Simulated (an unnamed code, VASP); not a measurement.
MgH: VASP beside the unnamed code

```
Mg H
1.0
     2.91612    0.00000    0.00000
     0.00000    2.91612    0.00000
     0.00000    0.00000    2.91612
Mg H
1 1
Direct
  0.00000 0.00000 0.00000
  0.50000 0.50000 0.50000
```

Change from the starting cell: species swapped into the BeCu type (Pm-3m, No. 221).

Alike in both runs: functional PBE; k mesh 20 × 20 × 20; occupations gaussian, width 0.1 eV; no spin polarisation.

The unnamed code relaxed the structure, and its values are those at the end. VASP's run is a single point on that final structure, the one shown.

```csv
,VASP,unnamed code
version,VASP 6.6.1,unnamed code
potentials or method,"VASP PAW PBE potentials, release 64 (Mg, H)","scalar-relativistic, plane waves, PAW"
plane-wave cutoff (eV),600,420
valence electrons in the cell,3,11
```

|  | VASP | unnamed code | unnamed code less VASP |
| --- | --- | --- | --- |
| gap on the k mesh at the Fermi level (eV) | none | none | - |
| pressure (GPa) | -0.2 | 0.0 | +0.15 |

A gap of «none» marks a metal or a gap that the smearing closes. VASP's potentials hold 3 valence electrons a cell and the unnamed code's 11, so a difference there can come from the potentials and not from the codes.

Run times:

- unnamed code: 6.4 s of wall time on 1 thread of an Intel Xeon 6975P-C (Granite Rapids), started by `dft run input.yaml --threads 1 --pin off --max-ram 2560MiB --backend cpu --events-out ev --progress --plain --runs-dir out`.

Each time is that of a single run on a shared host, so it is rough. The unnamed code's time covers its whole relaxation, of 3 steps. The unnamed code was a development build. These times show the scale of the cost.
